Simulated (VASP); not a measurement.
Input of a VASP 6.6.1 run:

Contents of POSCAR:

```
MnO2
1.0
    4.4867230866      0.0000000000      0.0000000000
    0.0000000000      4.4867230866      0.0000000000
    0.0000000000      0.0000000000      2.9233094305
Mn O
2 4
Direct
    0.5000000000      0.5000000000      0.5000000000
    0.0000000000      0.0000000000      0.0000000000
    0.8049161500      0.1950838500      0.5000000000
    0.6950838500      0.6950838500      0.0000000000
    0.1950838500      0.8049161500      0.5000000000
    0.3049161500      0.3049161500      0.0000000000
```

The input INCAR.step1:

```
PREC     = Accurate       # precision mode
ENCUT    = 520            # plane-wave cutoff, eV
ISMEAR   = -1             # smearing method
SIGMA    = 0.05           # smearing width, eV
LREAL    = False          # projectors in reciprocal space
LASPH    = True           # aspherical terms in the spheres
NELM     = 150            # most SCF steps
ISPIN    = 2              # spin polarisation
MAGMOM   = 4 4 0 0 0 0    # initial moments
LMAXMIX  = 4              # l up to which the mixer works
NBANDS   = 38             # bands
GGA      = PE             # functional
ALGO     = Normal         # electronic algorithm
EDIFF    = 1E-4           # SCF threshold, eV
LWAVE    = True           # write WAVECAR
LCHARG   = False          # write CHGCAR
```

File INCAR.step2:

```
PREC     = Accurate       # precision mode
ENCUT    = 520            # plane-wave cutoff, eV
EDIFF    = 1E-6           # SCF threshold, eV
ISMEAR   = -1             # smearing method
SIGMA    = 0.05           # smearing width, eV
LREAL    = False          # projectors in reciprocal space
LASPH    = True           # aspherical terms in the spheres
NELM     = 150            # most SCF steps
ALGO     = Normal         # electronic algorithm
ISIF     = 2              # what is computed and relaxed
LWAVE    = False          # write WAVECAR
LCHARG   = False          # write CHGCAR
ISPIN    = 2              # spin polarisation
MAGMOM   = 4 4 0 0 0 0    # initial moments
LORBIT   = 11             # projections on sites
LMAXMIX  = 4              # l up to which the mixer works
METAGGA  = R2SCAN         # meta-GGA
LMIXTAU  = True         
NBANDS   = 38             # bands
ISTART   = 1
```

File KPOINTS:

```
Automatic mesh
0
Gamma
  6 6 9
```

Potentials or basis: VASP PAW PBE potentials, release 64 (Mn_pv, O).

The run is started by

```console
$ cat potpaw_PBE.64/Mn_pv/POTCAR potpaw_PBE.64/O/POTCAR > POTCAR
$ cp INCAR.step1 INCAR
$ mpirun -np 1 vasp_std > vasp.out
$ cp INCAR.step2 INCAR
$ mpirun -np 1 vasp_std > vasp.out
```

(1) What does it give for the band gap on the k mesh?

(2) What does it give for the net moment?

(3) Estimate the pressure.

(4) Predict the site moments.

Results:

(1) zero (filled and empty bands overlap).

(2) 6.01 μB per cell.

(3) -13.3 GPa.

(4) Mn +2.87; O +0.03 μB.

Caveat: the cell stands under tension; the PAW data sets were made with another functional, which shifts forces and pressure a little; semilocal functionals often make such compounds metallic where correlation or magnetic order opens a gap, which also shifts bond lengths; the run started ferromagnetic, and an antiferromagnetic order may lie lower in energy.

The r2SCAN single point behind this (6 atoms in its input) took 14 min on one MPI rank of AMD EPYC 7R43 (Zen 3). The host was shared, so the time is rough.
